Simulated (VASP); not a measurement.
PtS2: single point with PBE+D3(BJ)

PtS2, a slab with vacuum:

```
CELL_PARAMETERS angstrom
3.54131 0.00000 0.00000
-1.77065 3.06686 0.00000
0.00000 0.00000 19.48388
ATOMIC_POSITIONS crystal
Pt 0.00000 0.00000 0.26904
S 0.33333 0.66667 0.33278
S 0.66667 0.33333 0.20530
```

```json
{
 "Program": "VASP 6.6.1",
 "Task": "single point",
 "Functional": "PBE",
 "Dispersion": "D3(BJ)",
 "Potentials or basis": "VASP PAW PBE potentials, release 64 (Pt, S)",
 "Cutoff": "400 eV",
 "k mesh": "9 × 9 × 1",
 "Occupations": "gaussian, width 0.05 eV",
 "Spin": "no spin polarisation",
 "Dipole correction": "yes",
 "Further INCAR settings": "ALGO = Normal; EDIFF = 1e-06; NBANDS = 18; NELMDL = -8"
}
```

The largest force is 0.040 eV/Å and the band gap on the k mesh is 1.84 eV (least direct gap 1.92 eV). The dispersion energy per atom is -0.276 eV.

Forces in eV/Å, atoms in the order of the input:
```
Pt   0.000  0.000  0.000
S    0.000  0.000 -0.040
S    0.000  0.000  0.040
```

Levels at points of the mesh, in eV from the valence-band top:
| k point | band 9 | band 10 | band 11 | band 12 | band 13 | band 14 |
| --- | --- | --- | --- | --- | --- | --- |
| (0.00, 0.00, 0.00) | -0.67 | -0.20 | -0.20 | 3.27 | 3.27 | 5.45 |

Wall time 52 s on 1 thread of Intel Xeon 8481C, on a shared host, peak memory 0.26 GiB.

Caveat: spin-orbit coupling is left out, which moves the levels of the heavy elements.
